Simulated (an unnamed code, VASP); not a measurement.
# LaZn: VASP beside the unnamed code

```
La Zn
1.0
     3.82355    0.00000    0.00000
     0.00000    3.82355    0.00000
     0.00000    0.00000    3.82355
La Zn
1 1
Direct
  0.50000 0.50000 0.50000
  0.00000 0.00000 0.00000
```

Change from the starting cell: volume scaled by 1.06, crystal datasets.

Alike in both runs: task electric field gradients; functional LDA; k mesh 9 × 9 × 9; occupations fermi-dirac, width 0.05 eV; no spin polarisation.

|  | VASP | unnamed code |
| --- | --- | --- |
| version | VASP 6.6.1 | unnamed code |
| potentials or method | VASP PAW LDA potentials, release 64 (La, Zn), cutoff 520 eV | all-electron PAW with datasets made for the crystal, scalar-relativistic |

|  | VASP | unnamed code | unnamed code less VASP |
| --- | --- | --- | --- |
| pressure (GPa) | -6.1 | -6.1 | -0.02 |

LDA's correlation is that of Perdew and Zunger in VASP and of Perdew and Wang (1992) in the unnamed code. The unnamed code ran all-electron here, and VASP with PAW potentials.

Spin-orbit coupling is off throughout.

Time and hardware:

- unnamed code: 10 s of wall time on 1 thread of an Arm Neoverse V1, started by `dft run input.yaml --threads 1 --pin off --max-ram 3072MiB --backend cpu --events-out ev --progress --plain --runs-dir out`.

Each time is that of a single run on a shared host, so it is rough. A run may also have computed things that aren't shown. The unnamed code was a development build.
